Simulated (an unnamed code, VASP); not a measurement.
**Two plane-wave programs on AlAs4**

```xyz
5
Lattice="-3.0088 3.0088 3.0088 3.0088 -3.0088 3.0088 3.0088 3.0088 -3.0088" Properties=species:S:1:pos:R:3 pbc="T T T"
Al    0.0000    0.0000    0.0000
As    1.5035    1.5035    1.5035
As   -1.5053    1.5053    1.5053
As    1.5053    1.5053   -1.5053
As    1.5053   -1.5053    1.5053
```

Change from the starting cell: species swapped into the SiF4 type (I-43m, No. 217).

Alike in both runs: functional PBE; k mesh 4 × 4 × 4; occupations gaussian, width 0.2 eV; no spin polarisation.

The unnamed code relaxed the structure, and its values are those at the end. VASP's run is a single point on that final structure, the one shown.

|  | VASP | unnamed code |
| --- | --- | --- |
| version | VASP 6.6.1 | unnamed code |
| potentials or method | VASP PAW PBE potentials, release 64 (Al, As), cutoff 500 eV | scalar-relativistic, plane waves, PAW |
| valence electrons in the cell | 23 | 63 |

|  | VASP | unnamed code | unnamed code less VASP |
| --- | --- | --- | --- |
| gap on the k mesh at the Fermi level (eV) | none | none | - |
| pressure (GPa) | 0.0 | -0.1 | -0.10 |
| rms of the force components (eV/Å) | 0.005 | 0.004 | 0.0000 |

A gap of «none» marks a metal or a gap that the smearing closes. VASP's potentials hold 23 valence electrons a cell and the unnamed code's 63, so a difference there can come from the potentials and not from the codes.

The k mesh is coarse, so the values compare programs but aren't converged.

Cost of the runs:

- unnamed code: 29 s of wall time on 1 thread of an Arm Neoverse V2, started by `dft run input.yaml --threads 1 --pin off --max-ram 2560MiB --backend cpu --events-out ev --progress --plain --runs-dir out`.

Each time is that of a single run on a shared host, so it is rough. The unnamed code's time covers its whole relaxation, of 7 steps. The unnamed code was a development build. These times show the scale of the cost.
